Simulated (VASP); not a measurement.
# Cd (Cmce) in VASP: further runs, part 2 of 2

VASP 6.6.1.

**3. Relaxation of cell and atoms, r2SCAN**

This run uses another cell than the first one, of 22.76 Å³/atom.

The input, POSCAR:

```
Cd
1.0
    2.3759859175     -4.0268555085      0.0000000000
    2.3759859175      4.0268555085      0.0000000000
    0.0000000000      0.0000000000      4.7582927676
Cd
4
Direct
    0.1525000000      0.8475000000      0.0785000000
    0.6525000000      0.3475000000      0.4215000000
    0.8475000000      0.1525000000      0.9215000000
    0.3475000000      0.6525000000      0.5785000000
```

The input, INCAR.step1:

```
SYSTEM = Cd
ALGO = Normal ; EDIFF = 1E-4
ENCUT = 600 ; GGA = PE
ISMEAR = 0 ; LASPH = .True.
LCHARG = .False. ; LREAL = .False.
LWAVE = .True. ; NELM = 60
PREC = Accurate ; SIGMA = 0.1
```

The input, INCAR.step2:

```
SYSTEM = Cd
ALGO = Normal ; EDIFF = 1E-7
EDIFFG = -0.04 ; ENCUT = 600
IBRION = 2 ; ISIF = 3
ISMEAR = 0 ; ISTART = 1
LASPH = .True. ; LCHARG = .False.
LMIXTAU = .True. ; LREAL = .False.
LWAVE = .False. ; METAGGA = R2SCAN
NELM = 60 ; NSW = 90
PREC = Accurate ; SIGMA = 0.1
```

The input, KPOINTS:

```
k-points
0
Gamma
  4 4 4
  0 0 0
```

Potentials or basis: VASP PAW PBE potentials, release 64 (Cd).

Run with:

```bash
cat potpaw_PBE.64/Cd/POTCAR > POTCAR
cp INCAR.step1 INCAR
mpirun -np 1 vasp_std > vasp.out
cp INCAR.step2 INCAR
mpirun -np 1 vasp_std > vasp.out
```

OUTCAR:

```text
SYSTEM = Cd
   EDIFF = 1E-7
   EDIFFG = -0.04
   ENCUT = 600
   IBRION = 2
   ISIF = 3
   ISMEAR = 0
   ISTART = 1
   LASPH = .True.
   LREAL = .False.
   METAGGA = R2SCAN
   NELM = 60
   NSW = 90
   PREC = Accurate

 ion  position               nearest neighbor table
   1  0.153  0.847  0.078-   3 2.57   4 2.85   4 2.85   2 2.88   2 2.88   3 2.94   3 2.94
   2  0.653  0.347  0.422-   4 2.57   3 2.85   3 2.85   1 2.88   1 2.88   4 2.94   4 2.94
   3  0.847  0.153  0.922-   1 2.57   2 2.85   2 2.85   4 2.88   4 2.88   1 2.94   1 2.94
   4  0.347  0.653  0.578-   2 2.57   1 2.85   1 2.85   3 2.88   3 2.88   2 2.94   2 2.94

  LATTYP: Found a base centered orthorhombic cell.
 ALAT       =     4.7519718350
 B/A-ratio  =     1.6948145521
 C/A-ratio  =     1.0013301705

  Lattice vectors:

 A1 = (   2.3759859175,  -4.0268555085,   0.0000000000)
 A2 = (   2.3759859175,   4.0268555085,   0.0000000000)
 A3 = (   0.0000000000,   0.0000000000,   4.7582927676)

Analysis of symmetry for initial positions (statically):
=====================================================================
 Subroutine PRICEL returns:
 Original cell was already a primitive cell.

 Routine SETGRP: Setting up the symmetry group for a
 base centered orthorhombic supercell.

 Subroutine GETGRP returns: Found  8 space group operations
 (whereof  4 operations were pure point group operations)
 out of a pool of  8 trial point group operations.

The static configuration has the point symmetry C_2h.
 The point group associated with its full space group is D_2h.

Analysis of symmetry for dynamics (positions and initial velocities):
=====================================================================
 Subroutine PRICEL returns:
 Original cell was already a primitive cell.

 Routine SETGRP: Setting up the symmetry group for a
 base centered orthorhombic supercell.

 Subroutine GETGRP returns: Found  8 space group operations
 (whereof  4 operations were pure point group operations)
 out of a pool of  8 trial point group operations.

The dynamic configuration has the point symmetry C_2h.
 The point group associated with its full space group is D_2h.

 Subroutine INISYM returns: Found  8 space group operations
 (whereof  4 operations are pure point group operations),
 and found     1 'primitive' translations

----------------------------------------------------------------------------------------

                                     Primitive cell

  volume of cell :      91.0523

  direct lattice vectors                    reciprocal lattice vectors
     2.375985917 -4.026855508  0.000000000     0.210438958 -0.124166362  0.000000000
     2.375985917  4.026855508  0.000000000     0.210438958  0.124166362  0.000000000
     0.000000000  0.000000000  4.758292768     0.000000000  0.000000000  0.210159410

  length of vectors
     4.675561396  4.675561396  4.758292768     0.244339601  0.244339601  0.210159410

  position of ions in fractional coordinates (direct lattice)
     0.152500000  0.847500000  0.078500000
     0.652500000  0.347500000  0.421500000
     0.847500000  0.152500000  0.921500000
     0.347500000  0.652500000  0.578500000

  ion indices of the primitive-cell ions
   primitive index   ion index
                 1           1
                 2           2
                 3           3
                 4           4

----------------------------------------------------------------------------------------

 KPOINTS: k-points

Automatic generation of k-mesh.
 Grid dimensions read from file:
 generate k-points for:    4    4    4

 Generating k-lattice:

  Cartesian coordinates                     Fractional coordinates (reciprocal lattice)
     0.052609739 -0.031041591  0.000000000     0.250000000 -0.000000000  0.000000000
     0.052609739  0.031041591  0.000000000    -0.000000000  0.250000000  0.000000000
     0.000000000  0.000000000  0.052539852     0.000000000  0.000000000  0.250000000

  Length of vectors
     0.061084900  0.061084900  0.052539852

  Shift w.r.t. Gamma in fractional coordinates (k-lattice)
     0.000000000  0.000000000  0.000000000

 Subroutine IBZKPT returns following result:
 ===========================================

 Found     21 irreducible k-points:

 Following reciprocal coordinates:
            Coordinates               Weight
  0.000000  0.000000  0.000000      1.000000
  0.250000 -0.000000  0.000000      4.000000
  0.500000 -0.000000  0.000000      2.000000
  0.250000  0.250000  0.000000      2.000000
  0.500000  0.250000  0.000000      4.000000
 -0.250000  0.250000  0.000000      2.000000
[... 13 lines left out ...]
 -0.250000  0.250000  0.500000      2.000000
  0.500000  0.500000  0.500000      1.000000
   k-points           NKPTS =     21   k-points in BZ     NKDIM =     21   number of bands    NBANDS=     28
   number of dos      NEDOS =    301   number of ions     NIONS =      4
   total plane-waves  NPLWV =  64000
   dimension x,y,z NGX =    40 NGY =   40 NGZ =   40
   dimension x,y,z NGXF=    80 NGYF=   80 NGZF=   80
   ions per type =               4
   NGX,Y,Z   is equivalent  to a cutoff of  14.22, 14.22, 13.98 a.u.
   NGXF,Y,Z  is equivalent  to a cutoff of  28.45, 28.45, 27.95 a.u.
 SYSTEM =  Cd
   PREC   = accura    normal or accurate (medium, high low for compatibility)
   ISTART =      1    job   : 0-new  1-cont  2-samecut
   ICHARG =      0    charge: 1-file 2-atom 10-const
   ISPIN  =      1    spin polarized calculation?
   LNONCOLLINEAR =      F non collinear calculations
   LSORBIT =      F    spin-orbit coupling
   LASPH  =      T    aspherical Exc in radial PAW
   ENCUT  =  600.0 eV  44.10 Ry    6.64 a.u.   9.34  9.34  9.50*2*pi/ulx,y,z
   NELM   =     60;   NELMIN=  2; NELMDL=  0     # of ELM steps
   EDIFF  = 0.1E-06   stopping-criterion for ELM
   LREAL  =      F    real-space projection
   EDIFFG = -.4E-01   stopping-criterion for IOM
   NSW    =     90    number of steps for IOM
   IBRION =      2    ionic relax: 0-MD 1-quasi-New 2-CG
   NFREE  =      1    steps in history (QN), initial steepest desc. (CG)
   ISIF   =      3    stress and relaxation
   ISYM   =      2    0-nonsym 1-usesym 2-fastsym
   POTIM  = 0.5000    time-step for ionic-motion
   TEBEG  =    0.0;   TEEND  =   0.0 temperature during run
   PSTRESS=    0.0 pullay stress
   NELECT =      48.0000    total number of electrons
   NUPDOWN=      -1.0000    fix difference up-down
   EMIN   =  10.00;   EMAX   =-10.00  energy-range for DOS
   EFERMI =   0.00;   METHOD = LEGACY
   ISMEAR =     0;   SIGMA  =   0.10  broadening in eV -4-tet -1-fermi 0-gaus
   EFERMI_NEDOS =   21; number of points for ismear=-14 and -15
   IALGO  =     38    algorithm
   IMIX   =      4    mixing-type and parameters
     AMIX     =   0.40;   BMIX     =  1.00
     AMIX_MAG =   1.60;   BMIX_MAG =  1.00
  volume/ion in A,a.u.               =      22.76       153.61
  Fermi-wavevector in a.u.,A,eV,Ry     =   1.322487  2.499139 23.796223  1.748973
  Thomas-Fermi vector in A             =   2.452165
   LORBIT       =      0    0 simple, 1 ext, 2 COOP (PROOUT), +10 PAW based schemes
   METAGGA = R2SCAN    functional components
   LHFCALC =     F    Hartree Fock is set to
   AEXX    =    0.0000 exact exchange contribution
   IVDW    =     0    specifies the selected vdW correction
   LEPSILON=     F    determine dielectric tensor
   LRPA    =     F    only Hartree local field effects (RPA)
 conjugate gradient relaxation of ions
 non-spin polarized calculation
 Gauss-broadening in eV      SIGMA  =   0.10
  energy-cutoff  :      600.00
  volume of cell :       91.05
 maximum number of plane-waves:      3053
 NGX is ok and might be reduce to    40

--------------------------------------- Ionic step        1  -------------------------------------------

 number of electron      47.9999997 magnetization

 Free energy of the ion-electron system (eV)
  ---------------------------------------------------
  ext. energy  EPLUGINS =         0.00000000
  ---------------------------------------------------
  free energy    TOTEN  =       -79.34444709 eV

  energy without entropy =      -79.33874523  energy(sigma->0) =      -79.34159616

------------------------ aborting loop because EDIFF is reached ----------------------------------------

  FORCE on cell =-STRESS in cart. coord.  units (eV):
  Direction    XX          YY          ZZ          XY          YZ          ZX
  --------------------------------------------------------------------------------------
  -------------------------------------------------------------------------------------
  Total        3.5694820      7.6929519      5.0083738      0.0000000      0.0000000      0.0000000
  in kB       62.8094107    135.3669167     88.1284744      0.0000000      0.0000000      0.0000000
  external PRESSURE =      95.4349340 kB  Pullay stress =       0.0000000 kB
[... 175 lines left out ...]
  energy  without entropy=      -79.7870353273  energy(sigma->0) =      -79.79354873

--------------------------------------- Ionic step        6  -------------------------------------------

 number of electron      47.9999995 magnetization

 Free energy of the ion-electron system (eV)
  ---------------------------------------------------
  ext. energy  EPLUGINS =         0.00000000
  ---------------------------------------------------
  free energy    TOTEN  =       -79.80312009 eV

  energy without entropy =      -79.79075685  energy(sigma->0) =      -79.79693847

 E-fermi :   1.6917     XC(G=0): -10.4722

 val. band max:        1.3229723837   @ k =  -0.2500   0.2500   0.0000
 cond. band min:       1.7121249044   @ k =   0.5000  -0.0000   0.2500
 fundamental gap:      0.3891525207
 Fermi energy:         1.6917486855

 k-point     1 :       0.0000    0.0000    0.0000
  band No.  band energies     occupation
      1      -8.4060      2.00000
      2      -8.3676      2.00000
      3      -8.2159      2.00000
      4      -8.1822      2.00000
      5      -8.1592      2.00000
      6      -8.1526      2.00000
[... 671 lines left out ...]
  FREE ENERGIE OF THE ION-ELECTRON SYSTEM (eV)
  ---------------------------------------------------
  free  energy   TOTEN  =       -79.8031200945 eV

  energy  without entropy=      -79.7907568520  energy(sigma->0) =      -79.79693847

 reached required accuracy - stopping structural energy minimisation
```

Run time: 13 min. Hardware: 1 thread of AMD EPYC 9R45 (Zen 5), shared host; peak memory 0.25 GiB.

What came out:

```yaml
Free_energy: -79.8031 eV
Relaxed_volume: 26.51 Å³/atom
Relaxed_cell: a = 4.956 Å, b = 4.956 Å, c = 5.062 Å, α = 90.00°, β = 90.00°, γ = 121.48°
Space_group_after_relaxing_to_0.1_Å: Cmce (No. 64)
Energy_gained_by_relaxing: 114.7 meV/atom
Ionic_steps: 6
Pressure_after_relaxing: 0.0 GPa
Largest_force_after_relaxing: 0.009 eV/Å
Band_gap_on_the_k_mesh: zero (bands 24 and 25 overlap by 3.24 eV)
```

Forces in eV/Å, atoms in the order of the input:
```
Cd   0.000 -0.009 -0.002
Cd   0.000 -0.009  0.002
Cd   0.000  0.009  0.002
Cd   0.000  0.009 -0.002
```

Step by step:
```tsv
step	energy change (eV)	largest force (eV/Å)	pressure (GPa)	volume (Å³)
1	0.0000	0.8427	9.54	91.05
2	-0.4340	0.0851	-1.24	110.05
3	-0.4511	0.0117	0.04	105.92
4	-0.4512	0.0033	-0.07	106.23
5	-0.4556	0.0037	-0.04	106.16
6	-0.4587	0.0094	0.01	106.05
```

Final structure:
```cif
data_structure
_symmetry_space_group_name_H-M 'P 1'
_symmetry_Int_Tables_number 1
_cell_length_a 4.9564
_cell_length_b 4.9564
_cell_length_c 5.0621
_cell_angle_alpha 90.000
_cell_angle_beta 90.000
_cell_angle_gamma 121.484
_cell_volume 106.05
loop_
_atom_site_label
_atom_site_type_symbol
_atom_site_fract_x
_atom_site_fract_y
_atom_site_fract_z
_atom_site_occupancy
Cd1 Cd 0.15659 0.84341 0.08051 1
Cd2 Cd 0.65659 0.34341 0.41949 1
Cd3 Cd 0.84341 0.15659 0.91949 1
Cd4 Cd 0.34341 0.65659 0.58051 1
```

Caveat: the k points lie up to 0.37 Å⁻¹ apart in the final cell, too coarse for converged energies and pressures of a metal; the volume moved by over 15 % at a fixed basis, so the end points are rough; the PAW data sets were made with another functional, which shifts forces and pressure a little.

The gap in the log of VASP goes by the Fermi energy; the results here count the filled bands.